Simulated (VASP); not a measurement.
# InP: single point with LDA

InP:

```
In P
1.0
     0.00000    2.91350    2.91350
     2.91350    0.00000    2.91350
     2.91350    2.91350    0.00000
In P
1 1
Direct
  0.00000 0.00000 0.00000
  0.25000 0.25000 0.25000
```

| Item | Value |
| --- | --- |
| Program | VASP 6.6.1 |
| Task | single point |
| Functional | LDA |
| Potentials or basis | VASP PAW LDA potentials, release 64 (In_d, P) |
| Cutoff | 500 eV |
| k mesh | 10 × 10 × 10 |
| Occupations | gaussian, width 0.02 eV |
| Spin | no spin polarisation |

```
Pressure               : 0.0 GPa
Band gap on the k mesh : 0.61 eV
```

Levels at points of the mesh, in eV from the valence-band top:
```
           k point  band 6  band 7  band 8  band 9  band 10  band 11  band 12  band 13
(0.00, 0.00, 0.00)  -11.67    0.00    0.00    0.00     0.61     3.96     3.96     3.96
(0.50, 0.00, 0.00)   -9.85   -5.92   -1.02   -1.02     1.37     4.71     4.71     6.93
(0.50, 0.50, 0.00)   -9.16   -5.94   -2.42   -2.42     1.57     2.12     9.10     9.55
```

Wall time 41 s on 1 thread of Intel(R) Xeon(R) Processor (Emerald Rapids), on a shared host, peak memory 0.17 GiB.

Caveat: semilocal functionals underestimate gaps, and a narrow one can read as zero; spin-orbit coupling is left out, which moves the levels of the heavy elements.
